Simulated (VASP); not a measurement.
# HfB3 (Im-3m) in VASP: notebook

Runs on HfB3. Level: PBE. Tasks: relaxation of cell and atoms, single point.

All numbers are computed with VASP 6.6.1; they aren't measurements. Logs are shortened: lines on timing, memory, paths and dates and some standing lists are left out, and cuts for length are marked.

## 1. The cell of the first run

It takes space group Im-3m (No. 229, cubic). Conventional cell: a = 4.561 Å, b = 4.561 Å, c = 4.561 Å, α = 90.00°, β = 90.00°, γ = 90.00°. Hf (site symmetry m-3m) has 6 B at 2.28 Å within 3.0 Å. B (site symmetry 4/mmm) has 2 Hf at 2.28 Å and 4 B at 2.28 Å within 3.0 Å.

The cell was generated, and may not be a known phase.

## 2. Relaxation of cell and atoms, PBE

Input file INCAR:

```
SYSTEM = HfB3
ALGO = Normal
EDIFF = 1E-7
EDIFFG = -0.04
ENCUT = 500
GGA = PE
GGA_COMPAT = .False.
IBRION = 2
ISIF = 3
ISMEAR = 0
LASPH = .True.
LCHARG = .False.
LREAL = .False.
LWAVE = .False.
NELM = 120
NELMIN = 4
NSW = 90
PREC = Accurate
SIGMA = 0.1
```

Input file KPOINTS:

```
k-points
0
Gamma
  6 6 6
  0 0 0
```

Input file POSCAR:

```
HfB3
1.0
   -2.2804405000      2.2804405000      2.2804405000
    2.2804405000     -2.2804405000      2.2804405000
    2.2804405000      2.2804405000     -2.2804405000
Hf B
1 3
Direct
    0.0000000000      0.0000000000      0.0000000000
    0.0000000000      0.5000000000      0.5000000000
    0.5000000000      0.0000000000      0.5000000000
    0.5000000000      0.5000000000      0.0000000000
```

Potentials or basis: VASP PAW PBE potentials, release 64 (Hf_pv, B).

Run with:

```sh
cat potpaw_PBE.64/Hf_pv/POTCAR potpaw_PBE.64/B/POTCAR > POTCAR
mpirun -np 1 vasp_std > vasp.out
```

OUTCAR:

```text
SYSTEM = HfB3
   EDIFF = 1E-7
   EDIFFG = -0.04
   ENCUT = 500
   GGA = PE
   IBRION = 2
   ISIF = 3
   ISMEAR = 0
   LASPH = .True.
   LREAL = .False.
   NELM = 120
   NELMIN = 4
   NSW = 90
   PREC = Accurate

 ion  position               nearest neighbor table
   1  0.000  0.000  0.000-   2 2.28   3 2.28   4 2.28   2 2.28   3 2.28   4 2.28
   2  0.000  0.500  0.500-   1 2.28   1 2.28
   3  0.500  0.000  0.500-   1 2.28   1 2.28
   4  0.500  0.500  0.000-   1 2.28   1 2.28

  LATTYP: Found a body centered cubic cell.
 ALAT       =     4.5608810000

  Lattice vectors:

 A1 = (  -2.2804405000,   2.2804405000,   2.2804405000)
 A2 = (   2.2804405000,  -2.2804405000,   2.2804405000)
 A3 = (   2.2804405000,   2.2804405000,  -2.2804405000)

Analysis of symmetry for initial positions (statically):
=====================================================================
 Subroutine PRICEL returns:
 Original cell was already a primitive cell.

 Routine SETGRP: Setting up the symmetry group for a
 body centered cubic supercell.

 Subroutine GETGRP returns: Found 48 space group operations
 (whereof 48 operations were pure point group operations)
 out of a pool of 48 trial point group operations.

The static configuration has the point symmetry O_h .

Analysis of symmetry for dynamics (positions and initial velocities):
=====================================================================
 Subroutine PRICEL returns:
 Original cell was already a primitive cell.

 Routine SETGRP: Setting up the symmetry group for a
 body centered cubic supercell.

 Subroutine GETGRP returns: Found 48 space group operations
 (whereof 48 operations were pure point group operations)
 out of a pool of 48 trial point group operations.

The dynamic configuration has the point symmetry O_h .

 Subroutine INISYM returns: Found 48 space group operations
 (whereof 48 operations are pure point group operations),
 and found     1 'primitive' translations

----------------------------------------------------------------------------------------

                                     Primitive cell

  volume of cell :      47.4369

  direct lattice vectors                    reciprocal lattice vectors
    -2.280440500  2.280440500  2.280440500     0.000000000  0.219255885  0.219255885
     2.280440500 -2.280440500  2.280440500     0.219255885  0.000000000  0.219255885
     2.280440500  2.280440500 -2.280440500     0.219255885  0.219255885  0.000000000

  length of vectors
     3.949838810  3.949838810  3.949838810     0.310074646  0.310074646  0.310074646

  position of ions in fractional coordinates (direct lattice)
     0.000000000  0.000000000  0.000000000
     0.000000000  0.500000000  0.500000000
     0.500000000  0.000000000  0.500000000
     0.500000000  0.500000000  0.000000000

  ion indices of the primitive-cell ions
   primitive index   ion index
                 1           1
                 2           2
                 3           3
                 4           4

----------------------------------------------------------------------------------------

 KPOINTS: k-points

Automatic generation of k-mesh.
 Grid dimensions read from file:
 generate k-points for:    6    6    6

 Generating k-lattice:

  Cartesian coordinates                     Fractional coordinates (reciprocal lattice)
     0.000000000  0.036542647  0.036542647     0.166666667  0.000000000  0.000000000
[... 64 lines left out ...]
   EFERMI =   0.00;   METHOD = LEGACY
   ISMEAR =     0;   SIGMA  =   0.10  broadening in eV -4-tet -1-fermi 0-gaus
   EFERMI_NEDOS =   21; number of points for ismear=-14 and -15
   IALGO  =     38    algorithm
   IMIX   =      4    mixing-type and parameters
     AMIX     =   0.40;   BMIX     =  1.00
     AMIX_MAG =   1.60;   BMIX_MAG =  1.00
  volume/ion in A,a.u.               =      11.86        80.03
  Fermi-wavevector in a.u.,A,eV,Ry     =   1.206759  2.280444 19.813726  1.456268
  Thomas-Fermi vector in A             =   2.342417
   LORBIT       =      0    0 simple, 1 ext, 2 COOP (PROOUT), +10 PAW based schemes
   GGA     = PE    functional components
   LHFCALC =     F    Hartree Fock is set to
   AEXX    =    0.0000 exact exchange contribution
   IVDW    =     0    specifies the selected vdW correction
   LEPSILON=     F    determine dielectric tensor
   LRPA    =     F    only Hartree local field effects (RPA)
 conjugate gradient relaxation of ions
 non-spin polarized calculation
 Gauss-broadening in eV      SIGMA  =   0.10
  energy-cutoff  :      500.00
  volume of cell :       47.44
 maximum number of plane-waves:      1264
 NGX is ok and might be reduce to    30

--------------------------------------- Ionic step        1  -------------------------------------------

 number of electron      18.9999996 magnetization

 Free energy of the ion-electron system (eV)
  ---------------------------------------------------
  ext. energy  EPLUGINS =         0.00000000
  ---------------------------------------------------
  free energy    TOTEN  =       -24.96226845 eV

  energy without entropy =      -24.95656615  energy(sigma->0) =      -24.95941730

------------------------ aborting loop because EDIFF is reached ----------------------------------------

  FORCE on cell =-STRESS in cart. coord.  units (eV):
  Direction    XX          YY          ZZ          XY          YZ          ZX
  --------------------------------------------------------------------------------------
  -------------------------------------------------------------------------------------
  Total       -0.3304802     -0.3304802     -0.3304802      0.0000000      0.0000000     -0.0000000
  in kB      -11.1619441    -11.1619441    -11.1619441      0.0000000      0.0000000     -0.0000000
  external PRESSURE =     -11.1619441 kB  Pullay stress =       0.0000000 kB

 VOLUME and BASIS-vectors are now :
 -----------------------------------------------------------------------------
  energy-cutoff  :      500.00
  volume of cell :       47.44
      direct lattice vectors                 reciprocal lattice vectors
    -2.280440500  2.280440500  2.280440500     0.000000000  0.219255885  0.219255885
     2.280440500 -2.280440500  2.280440500     0.219255885  0.000000000  0.219255885
     2.280440500  2.280440500 -2.280440500     0.219255885  0.219255885  0.000000000

 POSITION                                       TOTAL-FORCE (eV/Angst)
 -----------------------------------------------------------------------------------
      0.00000      0.00000      0.00000        -0.000000     -0.000000     -0.000000
      2.28044      0.00000      0.00000         0.000000     -0.000000     -0.000000
      0.00000      2.28044      0.00000         0.000000     -0.000000      0.000000
      0.00000      0.00000      2.28044        -0.000000      0.000000     -0.000000
 -----------------------------------------------------------------------------------
    total drift:                               -0.000000     -0.000000      0.000000

  FREE ENERGIE OF THE ION-ELECTRON SYSTEM (eV)
  ---------------------------------------------------
  free  energy   TOTEN  =       -24.9622684523 eV

  energy  without entropy=      -24.9565661500  energy(sigma->0) =      -24.95941730

--------------------------------------- Ionic step        2  -------------------------------------------

 number of electron      18.9999997 magnetization

 Free energy of the ion-electron system (eV)
  ---------------------------------------------------
  ext. energy  EPLUGINS =         0.00000000
  ---------------------------------------------------
  free energy    TOTEN  =       -24.96380426 eV

  energy without entropy =      -24.95868188  energy(sigma->0) =      -24.96124307

 E-fermi :   5.2433     XC(G=0): -11.3796

 val. band max:        5.0939598181   @ k =   0.1667   0.1667   0.1667
 cond. band min:       5.3196326448   @ k =   0.3333   0.1667   0.1667
 fundamental gap:      0.2256728267
 Fermi energy:         5.2433302019

 k-point     1 :       0.0000    0.0000    0.0000
  band No.  band energies     occupation
      1     -25.1010      2.00000
      2     -25.1010      2.00000
      3     -25.1010      2.00000
      4      -6.5782      2.00000
      5       2.0138      2.00000
      6       2.0138      2.00000
      7       2.9966      2.00000
      8       2.9966      2.00000
      9       2.9966      2.00000
     10       5.3351      0.19426
     11       5.3351      0.19426
     12       5.3351      0.19423
     13       6.6976      0.00000
[... 226 lines left out ...]
  band No.  band energies     occupation
      1     -25.1608      2.00000
      2     -25.1608      2.00000
      3     -25.1607      2.00000
      4      -2.8755      2.00000
      5      -2.8755      2.00000
      6       0.7190      2.00000
      7       0.7190      2.00000
      8       0.7190      2.00000
      9       3.2114      2.00000
     10       8.0644      0.00000
     11       8.0644      0.00000
     12       8.0646      0.00000
     13       8.2951      0.00000

------------------------ aborting loop because EDIFF is reached ----------------------------------------

  FORCE on cell =-STRESS in cart. coord.  units (eV):
  Direction    XX          YY          ZZ          XY          YZ          ZX
  --------------------------------------------------------------------------------------
  -------------------------------------------------------------------------------------
  Total        0.0742925      0.0742925      0.0742925      0.0000000     -0.0000000     -0.0000000
  in kB        2.5394669      2.5394669      2.5394669      0.0000000     -0.0000000     -0.0000000
  external PRESSURE =       2.5394669 kB  Pullay stress =       0.0000000 kB

 VOLUME and BASIS-vectors are now :
 -----------------------------------------------------------------------------
  energy-cutoff  :      500.00
  volume of cell :       46.87
      direct lattice vectors                 reciprocal lattice vectors
    -2.271351095  2.271351095  2.271351095     0.000000000  0.220133295  0.220133295
     2.271351095 -2.271351095  2.271351095     0.220133295  0.000000000  0.220133295
     2.271351095  2.271351095 -2.271351095     0.220133295  0.220133295  0.000000000

 POSITION                                       TOTAL-FORCE (eV/Angst)
 -----------------------------------------------------------------------------------
      2.27135      2.27135      2.27135        -0.000000      0.000000      0.000000
      0.00000      2.27135      2.27135         0.000000     -0.000000     -0.000000
      0.00000      2.27135      0.00000         0.000000     -0.000000     -0.000000
      2.27135      2.27135      0.00000         0.000000     -0.000000     -0.000000
 -----------------------------------------------------------------------------------
    total drift:                                0.000000      0.000000     -0.000000

  FREE ENERGIE OF THE ION-ELECTRON SYSTEM (eV)
  ---------------------------------------------------
  free  energy   TOTEN  =       -24.9638042625 eV

  energy  without entropy=      -24.9586818819  energy(sigma->0) =      -24.96124307

 reached required accuracy - stopping structural energy minimisation
```

Run time: 21 s. Hardware: 1 thread of Intel Xeon 8481C, shared host; peak memory 0.17 GiB.

Results:

```yaml
Free_energy: -24.9638 eV
Relaxed_volume: 11.72 Å³/atom
Relaxed_cell: a = 3.934 Å, b = 3.934 Å, c = 3.934 Å, α = 109.47°, β = 109.47°, γ = 109.47°
Space_group_after_relaxing_to_0.1_Å: Im-3m (No. 229)
Energy_gained_by_relaxing: 0.4 meV/atom
Ionic_steps: 2
Pressure_after_relaxing: 0.3 GPa
Band_gap_on_the_k_mesh: zero (an odd number of electrons rules out a gap without spin polarisation)
```

The path:
```
step  energy change (eV)  largest force (eV/Å)  pressure (GPa)  volume (Å³)
   1              0.0000                0.0000           -1.12        47.44
   2             -0.0015                0.0000            0.25        46.87
```

Final structure:
```yaml
crystal:
  lattice:
    - [-2.27135, 2.27135, 2.27135]
    - [2.27135, -2.27135, 2.27135]
    - [2.27135, 2.27135, -2.27135]
  atoms:
    - { symbol: Hf, position: [0.00000, 0.00000, 0.00000] }
    - { symbol: B, position: [0.00000, 0.50000, 0.50000] }
    - { symbol: B, position: [0.50000, 0.00000, 0.50000] }
    - { symbol: B, position: [0.50000, 0.50000, 0.00000] }
```

Levels at points of the mesh, in eV from the Fermi level:
```
           k point  band 7  band 8  band 9  band 10  band 11  band 12
(0.00, 0.00, 0.00)   -2.25   -2.25   -2.25     0.09     0.09     0.09
(0.50, 0.00, 0.00)   -3.43   -3.34   -2.52     0.31     1.43     3.05
(0.50, 0.50, 0.50)   -4.52   -4.52   -2.03     2.82     2.82     2.82
```

Caveat: spin-orbit coupling is left out, which moves the levels of the heavy elements; an odd number of electrons without spin polarisation forces a metal; a magnetic or distorted state may lie lower.

## 3. Single point, PBE

This run uses another cell than the first one, of 11.73 Å³/atom.

Input file INCAR:

```
SYSTEM = HfB3
ALGO = Normal
EDIFF = 1E-6
ENCUT = 500
GGA = PE
GGA_COMPAT = .False.
ISIF = 2
ISMEAR = 0
LASPH = .True.
LCHARG = .False.
LREAL = .False.
LWAVE = .False.
NBANDS = 18
NELM = 120
PREC = Accurate
SIGMA = 0.1
```

KPOINTS is that of step 2.

Input file POSCAR:

```
HfB3
1.0
   -2.2723359183      2.2723359183      2.2723359183
    2.2723359183     -2.2723359183      2.2723359183
    2.2723359183      2.2723359183     -2.2723359183
Hf B
1 3
Direct
    0.0000000000      0.0000000000      0.0000000000
    0.0000000000      0.5000000000      0.5000000000
    0.5000000000      0.0000000000      0.5000000000
    0.5000000000      0.5000000000      0.0000000000
```

Potentials or basis: VASP PAW PBE potentials, release 64 (Hf_pv, B).

Run with:

```sh
cat potpaw_PBE.64/Hf_pv/POTCAR potpaw_PBE.64/B/POTCAR > POTCAR
mpirun -np 1 vasp_std > vasp.out
```

Run time: 15 s. Hardware: 1 thread of Intel Xeon 8481C, shared host; peak memory 0.17 GiB.

The run converged. Its results:

| Item | Value |
| --- | --- |
| Free energy | -24.9637 eV |
| Pressure | 0.1 GPa |
| Band gap on the k mesh | zero (an odd number of electrons rules out a gap without spin polarisation) |

Levels at points of the mesh, in eV from the Fermi level:
```csv
k point,band 6,band 7,band 8,band 9,band 10,band 11,band 12,band 13
"(0.00, 0.00, 0.00)",-3.23,-2.24,-2.24,-2.24,0.10,0.10,0.10,1.45
"(0.50, 0.00, 0.00)",-4.41,-3.43,-3.34,-2.52,0.31,1.43,3.05,3.26
"(0.50, 0.50, 0.50)",-4.52,-4.52,-4.52,-2.04,2.82,2.82,2.82,3.05
```

Caveat: spin-orbit coupling is left out, which moves the levels of the heavy elements; an odd number of electrons without spin polarisation forces a metal; a magnetic or distorted state may lie lower.

The gap in the log of VASP goes by the Fermi energy; the results here count the filled bands.